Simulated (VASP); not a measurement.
BAsI6, 8 atoms in the cell. It takes space group R-3 (No. 148, trigonal). The conventional cell has a = 6.869 Å, b = 6.869 Å, c = 18.686 Å, α = 90.00°, β = 90.00°, γ = 120.00°. B (site symmetry -3) has 6 I at 2.58 Å within 3.4 Å. Within 3.8 Å of As (site symmetry -3) lie 6 I at 2.89 Å. Within 3.4 Å of I (site symmetry 1) lie 1 B at 2.58 Å and 1 As at 2.89 Å. 

```yaml
Program: VASP 6.6.1
Task: single point
Functional: r2SCAN
Dispersion: rVV10
Potentials_or_basis: VASP PAW PBE potentials, release 64 (B, As, I)
Cutoff: 520 eV
k_mesh: 4 × 4 × 4
Occupations: fermi-dirac, width 0.03 eV
Spin: no spin polarisation
Dipole_correction: no
Further_INCAR_settings: ALGO = Normal; EDIFF = 1e-06; NBANDS = 35
```

Potentials or basis: VASP PAW PBE potentials, release 64 (B, As, I).

Command:

```console
$ cat potpaw_PBE.64/B/POTCAR potpaw_PBE.64/As/POTCAR potpaw_PBE.64/I/POTCAR > POTCAR
$ cp INCAR.step1 INCAR
$ mpirun -np 1 vasp_std > vasp.out
$ cp INCAR.step2 INCAR
$ mpirun -np 1 vasp_std > vasp.out
```

Hardware: 1 thread of AMD EPYC 9R45 96-Core Processor (Zen 5) (shared host).

Problem. How long does it take, and how much memory?

Solution. Run time: 7.7 min on 1 thread of AMD EPYC 9R45 96-Core Processor (Zen 5), with other jobs on the host, peak memory 1.1 GiB. Counts: k points 14.
